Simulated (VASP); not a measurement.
# Er4Br (I4/m) in VASP: single point with PBE

Aim: the single point of Er4Br with PBE.

Program: VASP 6.6.1. These are calculated values, not measurements. Logs are shortened: lines on timing, memory, paths and dates and some standing lists are left out, and cuts for length are marked.

### 1 The cell of the first run

The structure is tetragonal, space group I4/m (No. 87). The conventional cell has a = 7.379 Å, b = 7.379 Å, c = 5.611 Å, α = 90.00°, β = 90.00°, γ = 90.00°. Within 3.9 Å of Er (site symmetry m) lie 3 Br at 2.92 to 3.89 Å and 9 Er at 3.14 to 3.81 Å. Within 3.9 Å of Br (site symmetry 4/m) lie 12 Er at 2.92 to 3.89 Å.

The cell was built from a structure type or drawn by symmetry, and may not be a known phase.

### 2 Single point, PBE

Input file INCAR:

```
SYSTEM = Er4Br
ALGO = Normal
EDIFF = 1E-6
ENCUT = 500
GGA = PE
GGA_COMPAT = .FALSE.
ISIF = 2
ISMEAR = 0
LASPH = .TRUE.
LCHARG = .FALSE.
LMAXMIX = 6
LREAL = .FALSE.
LWAVE = .FALSE.
NBANDS = 30
NELM = 200
PREC = Accurate
SIGMA = 0.1
```

Input file KPOINTS:

```
k-points
0
G
  8 8 8
  0 0 0
```

Input file POSCAR:

```
Er4Br
1.0
   -3.6893187775      3.6893187775      2.8055658944
    3.6893187775     -3.6893187775      2.8055658944
    3.6893187775      3.6893187775     -2.8055658944
Er Br
4 1
Direct
    0.3616449480      0.1617606834      0.5234056314
    0.1617606834      0.6383550520      0.8001157354
    0.6383550520      0.8382393166      0.4765943686
    0.8382393166      0.3616449480      0.1998842646
    0.0000000000      0.0000000000      0.0000000000
```

Potentials or basis: VASP PAW PBE potentials, release 64 (Er_3, Br), 4f in core.

On the command line:

```console
cat potpaw_PBE.64/Er_3/POTCAR potpaw_PBE.64/Br/POTCAR > POTCAR
mpirun -np 1 vasp_std > vasp.out
```

OUTCAR:

```text
SYSTEM = Er4Br
   EDIFF = 1E-6
   ENCUT = 500
   GGA = PE
   ISIF = 2
   ISMEAR = 0
   LASPH = .TRUE.
   LREAL = .FALSE.
   NELM = 200
   PREC = Accurate

 ion  position               nearest neighbor table
   1  0.362  0.162  0.523-   5 2.92   3 3.14   3 3.50   3 3.50   2 3.58   2 3.58   4 3.58   4 3.58

   2  0.162  0.638  0.800-   5 2.92   4 3.14   4 3.50   4 3.50   1 3.58   1 3.58   3 3.58   3 3.58

   3  0.638  0.838  0.477-   5 2.92   1 3.14   1 3.50   1 3.50   4 3.58   4 3.58   2 3.58   2 3.58

   4  0.838  0.362  0.200-   5 2.92   2 3.14   2 3.50   2 3.50   3 3.58   3 3.58   1 3.58   1 3.58

   5  0.000  0.000  0.000-   2 2.92   4 2.92   1 2.92   3 2.92

  LATTYP: Found a body centered tetragonal cell.
 ALAT       =     7.3786375550
 C/A-ratio  =     0.7604563508

  Lattice vectors:

 A1 = (  -3.6893187775,   3.6893187775,   2.8055658944)
 A2 = (   3.6893187775,  -3.6893187775,   2.8055658944)
 A3 = (   3.6893187775,   3.6893187775,  -2.8055658944)

Analysis of symmetry for initial positions (statically):
=====================================================================
 Subroutine PRICEL returns:
 Original cell was already a primitive cell.

 Routine SETGRP: Setting up the symmetry group for a
 body centered tetragonal supercell.

 Subroutine GETGRP returns: Found  8 space group operations
 (whereof  8 operations were pure point group operations)
 out of a pool of 16 trial point group operations.

The static configuration has the point symmetry C_4h.

Analysis of symmetry for dynamics (positions and initial velocities):
=====================================================================
 Subroutine PRICEL returns:
 Original cell was already a primitive cell.

 Routine SETGRP: Setting up the symmetry group for a
 body centered tetragonal supercell.

 Subroutine GETGRP returns: Found  8 space group operations
 (whereof  8 operations were pure point group operations)
 out of a pool of 16 trial point group operations.

The dynamic configuration has the point symmetry C_4h.

 Subroutine INISYM returns: Found  8 space group operations
 (whereof  8 operations are pure point group operations),
 and found     1 'primitive' translations

----------------------------------------------------------------------------------------

                                     Primitive cell

  volume of cell :     152.7470

  direct lattice vectors                    reciprocal lattice vectors
    -3.689318778  3.689318778  2.805565894     0.000000000  0.135526375  0.178217165
     3.689318778 -3.689318778  2.805565894     0.135526375  0.000000000  0.178217165
     3.689318778  3.689318778 -2.805565894     0.135526375  0.135526375  0.000000000

  length of vectors
     5.923963713  5.923963713  5.923963713     0.223894520  0.223894520  0.191663238

  position of ions in fractional coordinates (direct lattice)
     0.361644948  0.161760683  0.523405631
     0.161760683  0.638355052  0.800115735
     0.638355052  0.838239317  0.476594369
     0.838239317  0.361644948  0.199884265
     0.000000000  0.000000000  0.000000000

  ion indices of the primitive-cell ions
   primitive index   ion index
                 1           1
                 2           2
                 3           3
                 4           4
                 5           5

----------------------------------------------------------------------------------------

 KPOINTS: k-points

Automatic generation of k-mesh.
 Grid dimensions read from file:
 generate k-points for:    8    8    8

 Generating k-lattice:

  Cartesian coordinates                     Fractional coordinates (reciprocal lattice)
     0.000000000  0.016940797  0.022277146     0.125000000  0.000000000 -0.000000000
     0.016940797  0.000000000  0.022277146     0.000000000  0.125000000 -0.000000000
     0.016940797  0.016940797  0.000000000     0.000000000  0.000000000  0.125000000

  Length of vectors
     0.027986815  0.027986815  0.023957905

  Shift w.r.t. Gamma in fractional coordinates (k-lattice)
     0.000000000  0.000000000  0.000000000

 Subroutine IBZKPT returns following result:
 ===========================================

 Found     78 irreducible k-points:

 Following reciprocal coordinates:
            Coordinates               Weight
  0.000000  0.000000  0.000000      1.000000
  0.125000  0.000000 -0.000000      8.000000
  0.250000  0.000000 -0.000000      8.000000
  0.375000  0.000000  0.000000      8.000000
  0.500000  0.000000 -0.000000      4.000000
  0.125000  0.125000 -0.000000      8.000000
[... 16 lines left out ...]
 -0.375000  0.250000 -0.000000      8.000000
 -0.250000  0.375000  0.000000      8.000000
 [... further k-points ...]
   k-points           NKPTS =     78   k-points in BZ     NKDIM =     78   number of bands    NBANDS=     30
   number of dos      NEDOS =    301   number of ions     NIONS =      5
   total plane-waves  NPLWV = 110592
   dimension x,y,z NGX =    48 NGY =   48 NGZ =   48
   dimension x,y,z NGXF=    96 NGYF=   96 NGZF=   96
   ions per type =               4   1
   NGX,Y,Z   is equivalent  to a cutoff of  13.47, 13.47, 13.47 a.u.
   NGXF,Y,Z  is equivalent  to a cutoff of  26.94, 26.94, 26.94 a.u.
 SYSTEM =  Er4Br
   PREC   = accura    normal or accurate (medium, high low for compatibility)
   ISTART =      0    job   : 0-new  1-cont  2-samecut
   ICHARG =      2    charge: 1-file 2-atom 10-const
   ISPIN  =      1    spin polarized calculation?
   LNONCOLLINEAR =      F non collinear calculations
   LSORBIT =      F    spin-orbit coupling
   LASPH  =      T    aspherical Exc in radial PAW
   ENCUT  =  500.0 eV  36.75 Ry    6.06 a.u.  10.80 10.80 10.80*2*pi/ulx,y,z
   NELM   =    200;   NELMIN=  2; NELMDL= -5     # of ELM steps
   EDIFF  = 0.1E-05   stopping-criterion for ELM
   LREAL  =      F    real-space projection
   EDIFFG = 0.1E-04   stopping-criterion for IOM
   NSW    =      0    number of steps for IOM
   IBRION =     -1    ionic relax: 0-MD 1-quasi-New 2-CG
   NFREE  =      0    steps in history (QN), initial steepest desc. (CG)
   ISIF   =      2    stress and relaxation
   ISYM   =      2    0-nonsym 1-usesym 2-fastsym
   POTIM  = 0.5000    time-step for ionic-motion
   TEBEG  =    0.0;   TEEND  =   0.0 temperature during run
   PSTRESS=    0.0 pullay stress
   NELECT =      43.0000    total number of electrons
   NUPDOWN=      -1.0000    fix difference up-down
   EMIN   =  10.00;   EMAX   =-10.00  energy-range for DOS
   EFERMI =   0.00;   METHOD = LEGACY
   ISMEAR =     0;   SIGMA  =   0.10  broadening in eV -4-tet -1-fermi 0-gaus
   EFERMI_NEDOS =   21; number of points for ismear=-14 and -15
   IALGO  =     38    algorithm
   IMIX   =      4    mixing-type and parameters
     AMIX     =   0.40;   BMIX     =  1.00
     AMIX_MAG =   1.60;   BMIX_MAG =  1.00
  volume/ion in A,a.u.               =      30.55       206.16
  Fermi-wavevector in a.u.,A,eV,Ry     =   1.072935  2.027553 15.662881  1.151189
  Thomas-Fermi vector in A             =   2.208720
   LORBIT       =      0    0 simple, 1 ext, 2 COOP (PROOUT), +10 PAW based schemes
   GGA     = PE    functional components
   LHFCALC =     F    Hartree Fock is set to
   AEXX    =    0.0000 exact exchange contribution
   IVDW    =     0    specifies the selected vdW correction
   LEPSILON=     F    determine dielectric tensor
   LRPA    =     F    only Hartree local field effects (RPA)
 non-spin polarized calculation
 Gauss-broadening in eV      SIGMA  =   0.10
  energy-cutoff  :      500.00
  volume of cell :      152.75
 maximum number of plane-waves:      3910
 NGX is ok and might be reduce to    48
   NGX = 21   NGY = 21   NGZ = 21

 number of electron      43.0000002 magnetization

 Free energy of the ion-electron system (eV)
  ---------------------------------------------------
  ext. energy  EPLUGINS =         0.00000000
  ---------------------------------------------------
  free energy    TOTEN  =       -20.34605640 eV

  energy without entropy =      -20.31254853  energy(sigma->0) =      -20.32930246

 E-fermi :   3.3618     XC(G=0):  -9.5938

 val. band max:        3.3609620313   @ k =  -0.2500  -0.3750  -0.1250
 cond. band min:       3.3650147796   @ k =  -0.3750  -0.3750   0.1250
 fundamental gap:      0.0040527483
 Fermi energy:         3.3618004371

 k-point     1 :       0.0000    0.0000    0.0000
  band No.  band energies     occupation
      1     -21.7719      2.00000
      2     -21.7512      2.00000
      3     -21.7512      2.00000
      4     -21.7397      2.00000
      5     -21.6669      2.00000
      6     -21.6594      2.00000
[... 22 lines left out ...]
     29       5.9002      0.00000
     30       5.9390      0.00000

 k-point     2 :       0.1250    0.0000   -0.0000
  band No.  band energies     occupation
      1     -21.7821      2.00000
      2     -21.7726      2.00000
      3     -21.7559      2.00000
      4     -21.7457      2.00000
      5     -21.6711      2.00000
      6     -21.6617      2.00000
[... 22 lines left out ...]
     29       5.8086      0.00000
     30       5.9087      0.00000

 k-point     3 :       0.2500    0.0000   -0.0000
  band No.  band energies     occupation
      1     -21.8108      2.00000
      2     -21.8057      2.00000
      3     -21.7690      2.00000
      4     -21.7235      2.00000
      5     -21.6735      2.00000
      6     -21.6657      2.00000
[... 22 lines left out ...]
     29       5.4751      0.00000
     30       5.9506      0.00000

 k-point     4 :       0.3750    0.0000    0.0000
  band No.  band energies     occupation
      1     -21.8326      2.00000
      2     -21.8253      2.00000
      3     -21.7587      2.00000
      4     -21.7107      2.00000
      5     -21.6770      2.00000
      6     -21.6661      2.00000
[... 616 lines left out ...]
     29       5.6996      0.00000
     30       5.8535      0.00000

 k-point    23 :      -0.3750    0.2500   -0.0000
  band No.  band energies     occupation
      1     -21.8087      2.00000
      2     -21.7678      2.00000
      3     -21.7553      2.00000
      4     -21.7075      2.00000
      5     -21.7043      2.00000
      6     -21.6594      2.00000
[... 22 lines left out ...]
     29       5.6054      0.00000
     30       6.0221      0.00000

 k-point    24 :      -0.2500    0.3750    0.0000
  band No.  band energies     occupation
      1     -21.8058      2.00000
      2     -21.7672      2.00000
      3     -21.7552      2.00000
      4     -21.7259      2.00000
      5     -21.6898      2.00000
      6     -21.6593      2.00000
[... 22 lines left out ...]
     29       5.6175      0.00000
     30       5.8935      0.00000

 [... further k-points ...]

------------------------ aborting loop because EDIFF is reached ----------------------------------------

  FORCE on cell =-STRESS in cart. coord.  units (eV):
  Direction    XX          YY          ZZ          XY          YZ          ZX
  --------------------------------------------------------------------------------------
  -------------------------------------------------------------------------------------
  Total        0.2558907      0.2558907      0.3836527      0.0000019     -0.0000000      0.0000000
  in kB        2.6840604      2.6840604      4.0241669      0.0000198     -0.0000000      0.0000000
  external PRESSURE =       3.1307626 kB  Pullay stress =       0.0000000 kB

 VOLUME and BASIS-vectors are now :
 -----------------------------------------------------------------------------
  energy-cutoff  :      500.00
  volume of cell :      152.75
      direct lattice vectors                 reciprocal lattice vectors
    -3.689318778  3.689318778  2.805565894     0.000000000  0.135526375  0.178217165
     3.689318778 -3.689318778  2.805565894     0.135526375  0.000000000  0.178217165
     3.689318778  3.689318778 -2.805565894     0.135526375  0.135526375  0.000000000

 POSITION                                       TOTAL-FORCE (eV/Angst)
 -----------------------------------------------------------------------------------
      1.19357      2.66845     -0.00000         0.024094     -0.017121      0.000000
      4.71019      1.19357      0.00000         0.017121      0.024094     -0.000000
      2.49575      1.02087      2.80557        -0.024094      0.017121     -0.000000
     -1.02087      2.49575      2.80557        -0.017121     -0.024094      0.000000
      0.00000      0.00000      0.00000         0.000000     -0.000000      0.000000
 -----------------------------------------------------------------------------------
    total drift:                               -0.000000     -0.000000      0.000000

  FREE ENERGIE OF THE ION-ELECTRON SYSTEM (eV)
  ---------------------------------------------------
  free  energy   TOTEN  =       -20.3460563958 eV

  energy  without entropy=      -20.3125485281  energy(sigma->0) =      -20.32930246
```

Wall time 3.5 min (1 thread of Intel Xeon 6975P-C (Granite Rapids), shared host); peak memory 0.5 GiB.

Results:

```
Free energy            : -20.3461 eV
Pressure               : 0.3 GPa
Largest force          : 0.030 eV/Å
Band gap on the k mesh : zero (an odd number of electrons rules out a gap without spin polarisation)
```

Forces in eV/Å, atoms in the order of the input:
```
Er   0.024 -0.017  0.000
Er   0.017  0.024  0.000
Er  -0.024  0.017  0.000
Er  -0.017 -0.024  0.000
Br   0.000  0.000  0.000
```

Caveat: spin-orbit coupling is left out, which moves the levels of the heavy elements; the 4f electrons are frozen in the core, so they carry no moment and show no levels; an odd number of electrons without spin polarisation forces a metal; a magnetic or distorted state may lie lower; the run has no spin polarisation.
